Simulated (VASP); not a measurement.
## CsBr: single point with PBEsol

CsBr:

```
Cs Br
1.0
     0.00000    4.00780    4.00780
     4.00780    0.00000    4.00780
     4.00780    4.00780    0.00000
Cs Br
1 1
Direct
  0.00000 0.00000 0.00000
  0.25000 0.25000 0.25000
```

```json
{"Program": "VASP 6.6.1", "Task": "single point", "Functional": "PBEsol", "Potentials or basis": "VASP PAW PBE potentials, release 64 (Cs_sv, Br)", "Cutoff": "520 eV", "k mesh": "4 × 4 × 4", "Occupations": "fermi-dirac, width 0.03 eV", "Spin": "no spin polarisation"}
```

- Pressure: 0.0 GPa
- Band gap on the k mesh: 4.10 eV, indirect (least direct gap 4.34 eV)

Levels at points of the mesh, in eV from the valence-band top:
```
           k point  band 4  band 5  band 6  band 7  band 8  band 9  band 10  band 11  band 12  band 13
(0.00, 0.00, 0.00)   -6.28   -6.28   -0.24   -0.24   -0.24    4.10     7.19     7.19     8.16     8.16
(0.50, 0.00, 0.00)   -6.31   -6.28   -0.24   -0.14   -0.14    5.95     6.36     7.05     7.05     8.16
(0.50, 0.50, 0.00)   -6.36   -6.21   -0.43    0.00    0.00    5.68     6.08     8.17     8.17     8.28
```

It took 14 s on 1 thread of AMD EPYC 7R43 64-Core Processor (Zen 3), on a shared host, peak memory 0.21 GiB.

Caveat: the PAW data sets were made with another functional, which shifts forces and pressure a little; spin-orbit coupling is left out, which moves the levels of the heavy elements. A k mesh can miss the band edges.
